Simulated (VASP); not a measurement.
# CdF2 (Fm-3m) in VASP: notebook

Runs on CdF2. Level: PBEsol. Tasks: single point.

All numbers are computed with VASP 6.6.1; they aren't measurements. Logs are shortened: lines on timing, memory, paths and dates and some standing lists are left out, and cuts for length are marked.

## (1) The cell of the first run

Symmetry: Fm-3m, No. 225, cubic system. Conventional cell: a = 5.917 Å, b = 5.917 Å, c = 5.917 Å, α = 90.00°, β = 90.00°, γ = 90.00°. Cd (site symmetry m-3m) has 8 F at 2.56 Å within 3.4 Å. Within 3.4 Å of F (site symmetry -43m) lie 4 Cd at 2.56 Å and 6 F at 2.96 Å.

## (2) Single point, PBEsol (Hg replaced by Cd, lengths x 1.029, strained)

INCAR reads:

```
SYSTEM = CdF2
PREC = Accurate
ENCUT = 600
EDIFF = 1E-6
ISMEAR = 0
SIGMA = 0.1
LREAL = .FALSE.
LASPH = .TRUE.
NELM = 120
ALGO = Normal
ISIF = 2
LWAVE = .FALSE.
LCHARG = .FALSE.
GGA = PS
NBANDS = 20
GGA_COMPAT = .FALSE.
```

KPOINTS reads:

```
regular mesh
0
G
  6 6 6
  0 0 0
```

POSCAR reads:

```
CdF2
1.0
    0.0000000000      2.9583305434      2.9583305434
    2.9583305434      0.0000000000      2.9583305434
    2.9583305434      2.9583305434      0.0000000000
Cd F
1 2
Direct
    0.0000000000      0.0000000000      0.0000000000
    0.2500000000      0.2500000000      0.2500000000
    0.7500000000      0.7500000000      0.7500000000
```

Potentials or basis: VASP PAW PBE potentials, release 64 (Cd, F).

Started as:

```sh
cat potpaw_PBE.64/Cd/POTCAR potpaw_PBE.64/F/POTCAR > POTCAR
mpirun -np 1 vasp_std > vasp.out
```

OUTCAR:

```text
SYSTEM = CdF2
   PREC = Accurate
   ENCUT = 600
   EDIFF = 1E-6
   ISMEAR = 0
   LREAL = .FALSE.
   LASPH = .TRUE.
   NELM = 120
   ISIF = 2
   GGA = PS

 ion  position               nearest neighbor table
   1  0.000  0.000  0.000-   3 2.56   3 2.56   2 2.56   3 2.56   2 2.56   2 2.56   3 2.56   2 2.56

   2  0.250  0.250  0.250-   1 2.56   1 2.56   1 2.56   1 2.56
   3  0.750  0.750  0.750-   1 2.56   1 2.56   1 2.56   1 2.56

  LATTYP: Found a face centered cubic cell.
 ALAT       =     5.9166610868

  Lattice vectors:

 A1 = (   0.0000000000,   2.9583305434,   2.9583305434)
 A2 = (   2.9583305434,   0.0000000000,   2.9583305434)
 A3 = (   2.9583305434,   2.9583305434,   0.0000000000)

Analysis of symmetry for initial positions (statically):
=====================================================================
 Subroutine PRICEL returns:
 Original cell was already a primitive cell.

 Routine SETGRP: Setting up the symmetry group for a
 face centered cubic supercell.

 Subroutine GETGRP returns: Found 48 space group operations
 (whereof 48 operations were pure point group operations)
 out of a pool of 48 trial point group operations.

The static configuration has the point symmetry O_h .

Analysis of symmetry for dynamics (positions and initial velocities):
=====================================================================
 Subroutine PRICEL returns:
 Original cell was already a primitive cell.

 Routine SETGRP: Setting up the symmetry group for a
 face centered cubic supercell.

 Subroutine GETGRP returns: Found 48 space group operations
 (whereof 48 operations were pure point group operations)
 out of a pool of 48 trial point group operations.

The dynamic configuration has the point symmetry O_h .

 Subroutine INISYM returns: Found 48 space group operations
 (whereof 48 operations are pure point group operations),
 and found     1 'primitive' translations

----------------------------------------------------------------------------------------

                                     Primitive cell

  volume of cell :      51.7810

  direct lattice vectors                    reciprocal lattice vectors
     0.000000000  2.958330543  2.958330543    -0.169014244  0.169014244  0.169014244
     2.958330543  0.000000000  2.958330543     0.169014244 -0.169014244  0.169014244
     2.958330543  2.958330543  0.000000000     0.169014244  0.169014244 -0.169014244

  length of vectors
     4.183711176  4.183711176  4.183711176     0.292741258  0.292741258  0.292741258

  position of ions in fractional coordinates (direct lattice)
     0.000000000  0.000000000  0.000000000
     0.250000000  0.250000000  0.250000000
     0.750000000  0.750000000  0.750000000

  ion indices of the primitive-cell ions
   primitive index   ion index
                 1           1
                 2           2
                 3           3

----------------------------------------------------------------------------------------

 KPOINTS: regular mesh

Automatic generation of k-mesh.
 Grid dimensions read from file:
 generate k-points for:    6    6    6

 Generating k-lattice:

  Cartesian coordinates                     Fractional coordinates (reciprocal lattice)
    -0.028169041  0.028169041  0.028169041     0.166666667  0.000000000  0.000000000
     0.028169041 -0.028169041  0.028169041     0.000000000  0.166666667  0.000000000
     0.028169041  0.028169041 -0.028169041     0.000000000  0.000000000  0.166666667

  Length of vectors
     0.048790210  0.048790210  0.048790210

  Shift w.r.t. Gamma in fractional coordinates (k-lattice)
     0.000000000  0.000000000  0.000000000

 Subroutine IBZKPT returns following result:
 ===========================================

 Found     16 irreducible k-points:

 Following reciprocal coordinates:
            Coordinates               Weight
  0.000000  0.000000  0.000000      1.000000
  0.166667  0.000000  0.000000      8.000000
  0.333333  0.000000  0.000000      8.000000
  0.500000  0.000000  0.000000      4.000000
  0.166667  0.166667  0.000000      6.000000
  0.333333  0.166667  0.000000     24.000000
[... 8 lines left out ...]
 -0.333333  0.333333  0.166667     24.000000
 -0.333333  0.500000  0.166667     12.000000
   k-points           NKPTS =     16   k-points in BZ     NKDIM =     16   number of bands    NBANDS=     20
   number of dos      NEDOS =    301   number of ions     NIONS =      3
   total plane-waves  NPLWV =  46656
   dimension x,y,z NGX =    36 NGY =   36 NGZ =   36
   dimension x,y,z NGXF=    72 NGYF=   72 NGZF=   72
   ions per type =               1   2
   NGX,Y,Z   is equivalent  to a cutoff of  14.31, 14.31, 14.31 a.u.
   NGXF,Y,Z  is equivalent  to a cutoff of  28.61, 28.61, 28.61 a.u.
 SYSTEM =  CdF2
   PREC   = accura    normal or accurate (medium, high low for compatibility)
   ISTART =      0    job   : 0-new  1-cont  2-samecut
   ICHARG =      2    charge: 1-file 2-atom 10-const
   ISPIN  =      1    spin polarized calculation?
   LNONCOLLINEAR =      F non collinear calculations
   LSORBIT =      F    spin-orbit coupling
   LASPH  =      T    aspherical Exc in radial PAW
   ENCUT  =  600.0 eV  44.10 Ry    6.64 a.u.   8.36  8.36  8.36*2*pi/ulx,y,z
   NELM   =    120;   NELMIN=  2; NELMDL= -5     # of ELM steps
   EDIFF  = 0.1E-05   stopping-criterion for ELM
   LREAL  =      F    real-space projection
   EDIFFG = 0.1E-04   stopping-criterion for IOM
   NSW    =      0    number of steps for IOM
   IBRION =     -1    ionic relax: 0-MD 1-quasi-New 2-CG
   NFREE  =      0    steps in history (QN), initial steepest desc. (CG)
   ISIF   =      2    stress and relaxation
   ISYM   =      2    0-nonsym 1-usesym 2-fastsym
   POTIM  = 0.5000    time-step for ionic-motion
   TEBEG  =    0.0;   TEEND  =   0.0 temperature during run
   PSTRESS=    0.0 pullay stress
   NELECT =      26.0000    total number of electrons
   NUPDOWN=      -1.0000    fix difference up-down
   EMIN   =  10.00;   EMAX   =-10.00  energy-range for DOS
   EFERMI =   0.00;   METHOD = LEGACY
   ISMEAR =     0;   SIGMA  =   0.10  broadening in eV -4-tet -1-fermi 0-gaus
   EFERMI_NEDOS =   21; number of points for ismear=-14 and -15
   IALGO  =     38    algorithm
   IMIX   =      4    mixing-type and parameters
     AMIX     =   0.40;   BMIX     =  1.00
     AMIX_MAG =   1.60;   BMIX_MAG =  1.00
  volume/ion in A,a.u.               =      17.26       116.48
  Fermi-wavevector in a.u.,A,eV,Ry     =   1.301196  2.458903 23.036160  1.693110
  Thomas-Fermi vector in A             =   2.432345
   LORBIT       =      0    0 simple, 1 ext, 2 COOP (PROOUT), +10 PAW based schemes
   GGA     = PS    functional components
   LHFCALC =     F    Hartree Fock is set to
   AEXX    =    0.0000 exact exchange contribution
   IVDW    =     0    specifies the selected vdW correction
   LEPSILON=     F    determine dielectric tensor
   LRPA    =     F    only Hartree local field effects (RPA)
 non-spin polarized calculation
 Gauss-broadening in eV      SIGMA  =   0.10
  energy-cutoff  :      600.00
  volume of cell :       51.78
 maximum number of plane-waves:      1759
 NGX is ok and might be reduce to    36
   NGX = 17   NGY = 17   NGZ = 17

 number of electron      26.0000006 magnetization

 Free energy of the ion-electron system (eV)
  ---------------------------------------------------
  ext. energy  EPLUGINS =         0.00000000
  ---------------------------------------------------
  free energy    TOTEN  =       -10.83261070 eV

  energy without entropy =      -10.83261070  energy(sigma->0) =      -10.83261070

 E-fermi :  -2.6105     XC(G=0):  -9.2169

 val. band max:       -3.1248987354   @ k =  -0.3333   0.5000   0.1667
 cond. band min:      -1.1178762256   @ k =   0.0000   0.0000   0.0000
 fundamental gap:      2.0070225099
 Fermi energy:        -2.6105376051

 k-point     1 :       0.0000    0.0000    0.0000
  band No.  band energies     occupation
      1     -22.6599      2.00000
      2     -22.1234      2.00000
      3      -8.4893      2.00000
      4      -8.4893      2.00000
      5      -8.4893      2.00000
      6      -8.1038      2.00000
[... 12 lines left out ...]
     19      14.5571      0.00000
     20      14.5571      0.00000

 k-point     2 :       0.1667    0.0000    0.0000
  band No.  band energies     occupation
      1     -22.6181      2.00000
      2     -22.1586      2.00000
      3      -8.4496      2.00000
      4      -8.4496      2.00000
      5      -8.3731      2.00000
      6      -8.1087      2.00000
[... 12 lines left out ...]
     19      13.9012      0.00000
     20      13.9012      0.00000

 k-point     3 :       0.3333    0.0000    0.0000
  band No.  band energies     occupation
      1     -22.5113      2.00000
      2     -22.2514      2.00000
      3      -8.3877      2.00000
      4      -8.3877      2.00000
      5      -8.1259      2.00000
      6      -8.0944      2.00000
[... 12 lines left out ...]
     19      13.1839      0.00000
     20      13.4354      0.00000

 k-point     4 :       0.5000    0.0000    0.0000
  band No.  band energies     occupation
      1     -22.3899      2.00000
      2     -22.3654      2.00000
      3      -8.3704      2.00000
      4      -8.3704      2.00000
      5      -8.0699      2.00000
      6      -8.0699      2.00000
[... 12 lines left out ...]
     19      12.9474      0.00000
     20      13.2008      0.00000

 k-point     5 :       0.1667    0.1667    0.0000
  band No.  band energies     occupation
      1     -22.6065      2.00000
      2     -22.1674      2.00000
      3      -8.4190      2.00000
      4      -8.4190      2.00000
      5      -8.3621      2.00000
      6      -8.1403      2.00000
[... 12 lines left out ...]
     19      14.4436      0.00000
     20      14.8696      0.00000

 k-point     6 :       0.3333    0.1667    0.0000
  band No.  band energies     occupation
      1     -22.5284      2.00000
      2     -22.2327      2.00000
      3      -8.3496      2.00000
      4      -8.3484      2.00000
      5      -8.1778      2.00000
      6      -8.1590      2.00000
[... 12 lines left out ...]
     19      14.4383      0.00000
     20      15.2760      0.00000

 k-point     7 :       0.5000    0.1667    0.0000
  band No.  band energies     occupation
      1     -22.4172      2.00000
      2     -22.3335      2.00000
      3      -8.3213      2.00000
      4      -8.3173      2.00000
      5      -8.1064      2.00000
      6      -8.0714      2.00000
[... 12 lines left out ...]
     19      13.6651      0.00000
     20      15.4045      0.00000

 k-point     8 :      -0.3333    0.1667    0.0000
  band No.  band energies     occupation
      1     -22.4511      2.00000
      2     -22.3026      2.00000
      3      -8.3300      2.00000
      4      -8.3267      2.00000
      5      -8.1175      2.00000
      6      -8.0785      2.00000
[... 12 lines left out ...]
     19      13.0152      0.00000
     20      15.1472      0.00000

 k-point     9 :      -0.1667    0.1667    0.0000
  band No.  band energies     occupation
      1     -22.5573      2.00000
      2     -22.2096      2.00000
      3      -8.3942      2.00000
      4      -8.3808      2.00000
      5      -8.2388      2.00000
      6      -8.1342      2.00000
[... 12 lines left out ...]
     19      13.0234      0.00000
     20      14.8263      0.00000

 k-point    10 :       0.3333    0.3333    0.0000
  band No.  band energies     occupation
      1     -22.4970      2.00000
      2     -22.2538      2.00000
      3      -8.2548      2.00000
      4      -8.2548      2.00000
      5      -8.2404      2.00000
      6      -8.1171      2.00000
[... 12 lines left out ...]
     19      14.1417      0.00000
     20      15.7567      0.00000

 k-point    11 :       0.5000    0.3333    0.0000
  band No.  band energies     occupation
      1     -22.4363      2.00000
      2     -22.3052      2.00000
      3      -8.2726      2.00000
      4      -8.2067      2.00000
      5      -8.1546      2.00000
      6      -8.0678      2.00000
[... 12 lines left out ...]
     19      14.3809      0.00000
     20      15.4666      0.00000

 k-point    12 :      -0.3333    0.3333    0.0000
  band No.  band energies     occupation
      1     -22.3748      2.00000
      2     -22.3680      2.00000
      3      -8.2655      2.00000
      4      -8.2275      2.00000
      5      -8.1142      2.00000
      6      -8.0736      2.00000
[... 12 lines left out ...]
     19      14.1183      0.00000
     20      15.7857      0.00000

 k-point    13 :       0.5000    0.5000    0.0000
  band No.  band energies     occupation
      1     -22.4408      2.00000
      2     -22.2962      2.00000
      3      -8.3071      2.00000
      4      -8.1566      2.00000
      5      -8.1566      2.00000
      6      -8.0542      2.00000
[... 12 lines left out ...]
     19      13.4449      0.00000
     20      16.5580      0.00000

 k-point    14 :       0.5000    0.3333    0.1667
  band No.  band energies     occupation
      1     -22.4567      2.00000
      2     -22.2923      2.00000
      3      -8.2808      2.00000
      4      -8.2643      2.00000
      5      -8.1705      2.00000
      6      -8.0810      2.00000
[... 12 lines left out ...]
     19      13.9707      0.00000
     20      15.3080      0.00000

 k-point    15 :      -0.3333    0.3333    0.1667
  band No.  band energies     occupation
      1     -22.3745      2.00000
      2     -22.3683      2.00000
      3      -8.2585      2.00000
      4      -8.2299      2.00000
      5      -8.1071      2.00000
      6      -8.0976      2.00000
[... 12 lines left out ...]
     19      13.6340      0.00000
     20      16.1305      0.00000

 k-point    16 :      -0.3333    0.5000    0.1667
  band No.  band energies     occupation
      1     -22.4053      2.00000
      2     -22.3329      2.00000
      3      -8.2552      2.00000
      4      -8.1559      2.00000
      5      -8.1268      2.00000
      6      -8.0929      2.00000
[... 12 lines left out ...]
     19      14.7078      0.00000
     20      14.7744      0.00000

------------------------ aborting loop because EDIFF is reached ----------------------------------------

  FORCE on cell =-STRESS in cart. coord.  units (eV):
  Direction    XX          YY          ZZ          XY          YZ          ZX
  --------------------------------------------------------------------------------------
  -------------------------------------------------------------------------------------
  Total       -4.9840389     -4.9840389     -4.9840389      0.0000000      0.0000000      0.0000000
  in kB     -154.2133322   -154.2133322   -154.2133322      0.0000000      0.0000000      0.0000000
  external PRESSURE =    -154.2133322 kB  Pullay stress =       0.0000000 kB

 VOLUME and BASIS-vectors are now :
 -----------------------------------------------------------------------------
  energy-cutoff  :      600.00
  volume of cell :       51.78
      direct lattice vectors                 reciprocal lattice vectors
     0.000000000  2.958330543  2.958330543    -0.169014244  0.169014244  0.169014244
     2.958330543  0.000000000  2.958330543     0.169014244 -0.169014244  0.169014244
     2.958330543  2.958330543  0.000000000     0.169014244  0.169014244 -0.169014244

 POSITION                                       TOTAL-FORCE (eV/Angst)
 -----------------------------------------------------------------------------------
      0.00000      0.00000      0.00000        -0.000000     -0.000000     -0.000000
      1.47917      1.47917      1.47917         0.000000     -0.000000     -0.000000
      4.43750      4.43750      4.43750         0.000000      0.000000      0.000000
 -----------------------------------------------------------------------------------
    total drift:                                0.000000      0.000000      0.000000

  FREE ENERGIE OF THE ION-ELECTRON SYSTEM (eV)
  ---------------------------------------------------
  free  energy   TOTEN  =       -10.8326106994 eV

  energy  without entropy=      -10.8326106994  energy(sigma->0) =      -10.83261070
```

Wall time 36 s (1 thread of Intel Xeon 8259CL, shared host); peak memory 0.2 GiB.

Results:

| Item | Value |
| --- | --- |
| Free energy | -10.8326 eV |
| Pressure | -15.4 GPa |
| Band gap on the k mesh | 2.01 eV (least direct gap 2.48 eV) |

Caveat: the cell differs from its parent crystal (Hg replaced by Cd, lengths x 1.029, strained); the cell stands under tension; the PAW data sets were made with another functional, which shifts forces and pressure a little.

(Continued in part 2 of 2.)
